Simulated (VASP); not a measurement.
# Ni (Fd-3m) in VASP: notebook

Ni is run at these levels: LDA; tasks: single point.

All numbers are computed with VASP 6.6.1; they aren't measurements. Logs are shortened: lines on timing, memory, paths and dates and some standing lists are left out, and cuts for length are marked.

### Step 1. The cell of the first run

The structure is cubic, space group Fd-3m (No. 227). The conventional cell has a = 4.801 Å, b = 4.801 Å, c = 4.801 Å, α = 90.00°, β = 90.00°, γ = 90.00°. Within 2.8 Å of Ni (site symmetry -43m) lie 4 Ni at 2.08 Å.

### Step 2. Single point, LDA (volume scaled by 0.92)

Contents of INCAR:

```
SYSTEM = Ni
PREC = Accurate ; ENCUT = 520
EDIFF = 1E-7 ; ISMEAR = -1
SIGMA = 0.1 ; LREAL = .False.
LASPH = .True. ; NELM = 100
ALGO = Normal ; ISIF = 2
LWAVE = .False. ; LCHARG = .False.
GGA = CA ; NBANDS = 17
```

Contents of KPOINTS:

```
regular mesh
0
Gamma
  12 12 12
  0 0 0
```

Contents of POSCAR:

```
Ni
1.0
    0.0000000000      2.4004995870      2.4004995870
    2.4004995870      0.0000000000      2.4004995870
    2.4004995870      2.4004995870      0.0000000000
Ni
2
Direct
    0.1250000000      0.1250000000      0.1250000000
    0.8750000000      0.8750000000      0.8750000000
```

Potentials or basis: VASP PAW LDA potentials, release 64 (Ni).

Started as:

```sh
$ cat potpaw_LDA.64/Ni/POTCAR > POTCAR
$ mpirun -np 1 vasp_std > vasp.out
```

OUTCAR:

```text
SYSTEM = Ni
   PREC = Accurate
   ENCUT = 520
   EDIFF = 1E-7
   ISMEAR = -1
   LREAL = .False.
   LASPH = .True.
   NELM = 100
   ISIF = 2
   GGA = CA

 ion  position               nearest neighbor table
   1  0.125  0.125  0.125-   2 2.08   2 2.08   2 2.08   2 2.08
   2  0.875  0.875  0.875-   1 2.08   1 2.08   1 2.08   1 2.08

  LATTYP: Found a face centered cubic cell.
 ALAT       =     4.8009991740

  Lattice vectors:

 A1 = (   0.0000000000,   2.4004995870,   2.4004995870)
 A2 = (   2.4004995870,   0.0000000000,   2.4004995870)
 A3 = (   2.4004995870,   2.4004995870,   0.0000000000)

Analysis of symmetry for initial positions (statically):
=====================================================================
 Subroutine PRICEL returns:
 Original cell was already a primitive cell.

 Routine SETGRP: Setting up the symmetry group for a
 face centered cubic supercell.

 Subroutine GETGRP returns: Found 48 space group operations
 (whereof 12 operations were pure point group operations)
 out of a pool of 48 trial point group operations.

The static configuration has the point symmetry D_3d.
 The point group associated with its full space group is O_h .

Analysis of symmetry for dynamics (positions and initial velocities):
=====================================================================
 Subroutine PRICEL returns:
 Original cell was already a primitive cell.

 Routine SETGRP: Setting up the symmetry group for a
 face centered cubic supercell.

 Subroutine GETGRP returns: Found 48 space group operations
 (whereof 12 operations were pure point group operations)
 out of a pool of 48 trial point group operations.

The dynamic configuration has the point symmetry D_3d.
 The point group associated with its full space group is O_h .

 Subroutine INISYM returns: Found 48 space group operations
 (whereof 12 operations are pure point group operations),
 and found     1 'primitive' translations

----------------------------------------------------------------------------------------

                                     Primitive cell

  volume of cell :      27.6653

  direct lattice vectors                    reciprocal lattice vectors
     0.000000000  2.400499587  2.400499587    -0.208289975  0.208289975  0.208289975
     2.400499587  0.000000000  2.400499587     0.208289975 -0.208289975  0.208289975
     2.400499587  2.400499587  0.000000000     0.208289975  0.208289975 -0.208289975
[... 76 lines left out ...]
   ISTART =      0    job   : 0-new  1-cont  2-samecut
   ICHARG =      2    charge: 1-file 2-atom 10-const
   ISPIN  =      1    spin polarized calculation?
   LNONCOLLINEAR =      F non collinear calculations
   LSORBIT =      F    spin-orbit coupling
   LASPH  =      T    aspherical Exc in radial PAW
   ENCUT  =  520.0 eV  38.22 Ry    6.18 a.u.   6.31  6.31  6.31*2*pi/ulx,y,z
   NELM   =    100;   NELMIN=  2; NELMDL= -5     # of ELM steps
   EDIFF  = 0.1E-06   stopping-criterion for ELM
   LREAL  =      F    real-space projection
   EDIFFG = 0.1E-05   stopping-criterion for IOM
   NSW    =      0    number of steps for IOM
   IBRION =     -1    ionic relax: 0-MD 1-quasi-New 2-CG
   NFREE  =      0    steps in history (QN), initial steepest desc. (CG)
   ISIF   =      2    stress and relaxation
   ISYM   =      2    0-nonsym 1-usesym 2-fastsym
   POTIM  = 0.5000    time-step for ionic-motion
   TEBEG  =    0.0;   TEEND  =   0.0 temperature during run
   PSTRESS=    0.0 pullay stress
   NELECT =      20.0000    total number of electrons
   NUPDOWN=      -1.0000    fix difference up-down
   EMIN   =  10.00;   EMAX   =-10.00  energy-range for DOS
   EFERMI =   0.00;   METHOD = LEGACY
   ISMEAR =    -1;   SIGMA  =   0.10  broadening in eV -4-tet -1-fermi 0-gaus
   EFERMI_NEDOS =   21; number of points for ismear=-14 and -15
   IALGO  =     38    algorithm
   IMIX   =      4    mixing-type and parameters
     AMIX     =   0.40;   BMIX     =  1.00
     AMIX_MAG =   1.60;   BMIX_MAG =  1.00
  volume/ion in A,a.u.               =      13.83        93.35
  Fermi-wavevector in a.u.,A,eV,Ry     =   1.469287  2.776549 29.372301  2.158803
  Thomas-Fermi vector in A             =   2.584682
   LORBIT       =      0    0 simple, 1 ext, 2 COOP (PROOUT), +10 PAW based schemes
   GGA     = CA    functional components
   LHFCALC =     F    Hartree Fock is set to
   AEXX    =    0.0000 exact exchange contribution
   IVDW    =     0    specifies the selected vdW correction
   LEPSILON=     F    determine dielectric tensor
   LRPA    =     F    only Hartree local field effects (RPA)
 non-spin polarized calculation
  energy-cutoff  :      520.00
  volume of cell :       27.67
 maximum number of plane-waves:       757
 NGX is ok and might be reduce to    28
   NGX = 13   NGY = 13   NGZ = 13

 number of electron      19.9999984 magnetization

 Free energy of the ion-electron system (eV)
  ---------------------------------------------------
  ext. energy  EPLUGINS =         0.00000000
  ---------------------------------------------------
  free energy    TOTEN  =       -10.30560493 eV

  energy without entropy =      -10.11713769  energy(sigma->0) =      -10.21137131

 E-fermi :   6.1352     XC(G=0): -11.9442

 val. band max:        6.1322296461   @ k =   0.1667   0.0833   0.0000
 cond. band min:       6.1382447525   @ k =  -0.3333   0.1667   0.0000
 fundamental gap:      0.0060151064
 Fermi energy:         6.1351771966

 k-point     1 :       0.0000    0.0000    0.0000
  band No.  band energies     occupation
      1      -1.2258      2.00000
      2       2.8121      2.00000
      3       2.8121      2.00000
      4       2.9437      2.00000
      5       2.9437      2.00000
      6       2.9437      2.00000
[... 457 lines left out ...]
      4       2.8837      2.00000
      5       3.3375      2.00000
      6       3.4547      2.00000
[... 9 lines left out ...]
     16      22.1984      0.00000
     17      23.3311      0.00000

 [... further k-points ...]
[... 5 lines left out ...]
  --------------------------------------------------------------------------------------
  -------------------------------------------------------------------------------------
  Total        2.0056063      2.0056063      2.0056063     -0.0000000     -0.0000000      0.0000000
  in kB      116.1505754    116.1505754    116.1505754     -0.0000000     -0.0000000      0.0000000
  external PRESSURE =     116.1505754 kB  Pullay stress =       0.0000000 kB

 VOLUME and BASIS-vectors are now :
 -----------------------------------------------------------------------------
  energy-cutoff  :      520.00
  volume of cell :       27.67
      direct lattice vectors                 reciprocal lattice vectors
     0.000000000  2.400499587  2.400499587    -0.208289975  0.208289975  0.208289975
     2.400499587  0.000000000  2.400499587     0.208289975 -0.208289975  0.208289975
     2.400499587  2.400499587  0.000000000     0.208289975  0.208289975 -0.208289975

 POSITION                                       TOTAL-FORCE (eV/Angst)
 -----------------------------------------------------------------------------------
      0.60012      0.60012      0.60012        -0.000000     -0.000000     -0.000000
      4.20087      4.20087      4.20087         0.000000      0.000000      0.000000
 -----------------------------------------------------------------------------------
    total drift:                                0.000000      0.000000     -0.000000

  FREE ENERGIE OF THE ION-ELECTRON SYSTEM (eV)
  ---------------------------------------------------
  free  energy   TOTEN  =       -10.3056049276 eV

  energy  without entropy=      -10.1171376929  energy(sigma->0) =      -10.21137131
```

OSZICAR:

```text
N       E                     dE             d eps       ncg     rms          rms(c)
DAV:   1     0.935267853342E+02    0.93527E+02   -0.95008E+03  2480   0.160E+03
DAV:   2    -0.845852203060E+01   -0.10199E+03   -0.95367E+02  2457   0.251E+02
DAV:   3    -0.118290067786E+02   -0.33705E+01   -0.33181E+01  2777   0.618E+01
DAV:   4    -0.118684678105E+02   -0.39461E-01   -0.39448E-01  3052   0.585E+00
DAV:   5    -0.118693659783E+02   -0.89817E-03   -0.89810E-03  2846   0.815E-01    0.128E+01
DAV:   6    -0.113011730439E+02    0.56819E+00   -0.13865E+01  2794   0.682E+01    0.102E+01
DAV:   7    -0.103451464671E+02    0.95603E+00   -0.45448E+00  2825   0.330E+01    0.276E+00
DAV:   8    -0.103098626341E+02    0.35284E-01   -0.30372E-02  3397   0.177E+00    0.785E-01
DAV:   9    -0.103055717033E+02    0.42909E-02   -0.37680E-03  3712   0.800E-01    0.111E-01
DAV:  10    -0.103056014364E+02   -0.29733E-04   -0.16150E-04  2585   0.143E-01    0.266E-02
DAV:  11    -0.103056051671E+02   -0.37307E-05   -0.29919E-06  3393   0.152E-02    0.474E-03
DAV:  12    -0.103056049386E+02    0.22845E-06   -0.48730E-07  2762   0.110E-02    0.144E-03
DAV:  13    -0.103056049276E+02    0.11019E-07   -0.14035E-08  1369   0.106E-03
   1 F= -.10305605E+02 E0= -.10211371E+02  d E =-.188467E+00
```

Wall time 15 s (1 thread of Intel Xeon 6975P-C (Granite Rapids), shared host); peak memory 0.15 GiB.

Results:

```yaml
Free_energy: -10.3056 eV
Pressure: 11.6 GPa
Band_gap_on_the_k_mesh: zero (band 10 reaches 6.24 eV, above the bottom of band 11 at 5.86 eV)
```

Caveat: the cell differs from its parent crystal (volume scaled by 0.92); the run has no spin polarisation. Spin polarisation is off, so any magnetic state and its effect on volume and gap are missing.

### Step 3. Single point, LDA (volume scaled by 0.96)

Contents of INCAR:

```
PREC = Accurate
ENCUT = 520
EDIFF = 1E-6
ISMEAR = -1
SIGMA = 0.1
LREAL = False
LASPH = True
NELM = 80
ALGO = Normal
ISIF = 2
LWAVE = False
LCHARG = True
GGA = CA
LELF = True
LVHAR = True
NBANDS = 17
```

Contents of KPOINTS:

```
Automatic mesh
0
Gamma
  12 12 12
```

Contents of POSCAR:

```
Ni
1.0
    0.0000000000      2.4347970720      2.4347970720
    2.4347970720      0.0000000000      2.4347970720
    2.4347970720      2.4347970720      0.0000000000
Ni
2
Direct
    0.1250000000      0.1250000000      0.1250000000
    0.8750000000      0.8750000000      0.8750000000
```

Potentials or basis: VASP PAW LDA potentials, release 64 (Ni).

Started as:

```sh
$ cat potpaw_LDA.64/Ni/POTCAR > POTCAR
$ mpirun -np 1 vasp_std > vasp.out
```

Wall time 15 s (1 thread of Intel Xeon 6975P-C (Granite Rapids), shared host); peak memory 0.15 GiB.

Results (log left out):

* Free energy: -10.3673 eV
* Pressure: 5.0 GPa
* Band gap on the k mesh: zero (band 10 reaches 5.73 eV, above the bottom of band 11 at 5.37 eV)

Levels at points of the mesh, in eV from the Fermi level:
```tsv
k point	band 8	band 9	band 10	band 11	band 12	band 13
(0.00, 0.00, 0.00)	-1.30	-1.30	-0.07	-0.07	13.16	13.16
(0.50, 0.00, 0.00)	-0.88	-0.88	-0.26	-0.26	1.09	9.56
(0.50, 0.50, 0.00)	-1.55	-0.11	-0.11	1.56	1.56	4.86
```

Caveat: the cell differs from its parent crystal (volume scaled by 0.96); the run has no spin polarisation. Spin polarisation is off, so any magnetic state and its effect on volume and gap are missing.

### Step 4. Single point, LDA

This run uses another cell than the first one, of 15.04 Å³/atom, 1.087 times its volume.

Contents of INCAR:

```
SYSTEM = Ni
PREC = Accurate
ENCUT = 520
EDIFF = 1E-7
ISMEAR = -1
SIGMA = 0.1
LREAL = .False.
LASPH = .True.
NELM = 60
ALGO = Normal
ISIF = 2
LWAVE = .False.
LCHARG = .False.
GGA = CA
NBANDS = 17
```

Contents of KPOINTS:

```
Automatic mesh
0
Gamma
  12 12 12
  0 0 0
```

Contents of POSCAR:

```
Ni
1.0
    0.0000000000      2.4681546017      2.4681546017
    2.4681546017      0.0000000000      2.4681546017
    2.4681546017      2.4681546017      0.0000000000
Ni
2
Direct
    0.1250000000      0.1250000000      0.1250000000
    0.8750000000      0.8750000000      0.8750000000
```

Started as:

```sh
$ cat potpaw_LDA.64/Ni/POTCAR > POTCAR
$ mpirun -np 1 vasp_std > vasp.out
```

It took 16 s on 1 thread of Intel Xeon 6975P-C (Granite Rapids), shared host; peak memory 0.15 GiB.

Results (log left out):

```
Free energy            : -10.3848 eV
Pressure               : -0.2 GPa
Band gap on the k mesh : zero (band 10 reaches 5.26 eV, above the bottom of band 11 at 4.92 eV)
```

Levels at points of the mesh, in eV from the Fermi level:
```
           k point  band 8  band 9  band 10  band 11  band 12  band 13
(0.00, 0.00, 0.00)   -1.23   -1.23    -0.08    -0.08    12.76    12.76
(0.50, 0.00, 0.00)   -0.83   -0.83    -0.25    -0.25     1.02     9.28
(0.50, 0.50, 0.00)   -1.46   -0.10    -0.10     1.50     1.50     4.78
```

Caveat: the run has no spin polarisation.

### Step 5. Summary

```tsv
cell	gap on the mesh (eV)	pressure (GPa)
a = 3.395 Å, angles 60.0°, 2 atoms	none	11.6
a = 3.443 Å, angles 60.0°, 2 atoms	none	5.0
a = 3.490 Å, angles 60.0°, 2 atoms	none	-0.2
```

Alike in all rows: task single point; level LDA; potentials or basis VASP PAW LDA potentials, release 64 (Ni); no spin polarisation; k mesh 12 × 12 × 12; cutoff (eV) 520; smearing fermi-dirac 0.1 eV.

Caveats: the run has no spin polarisation.

Absolute energies hang on the potentials; compare differences alone.
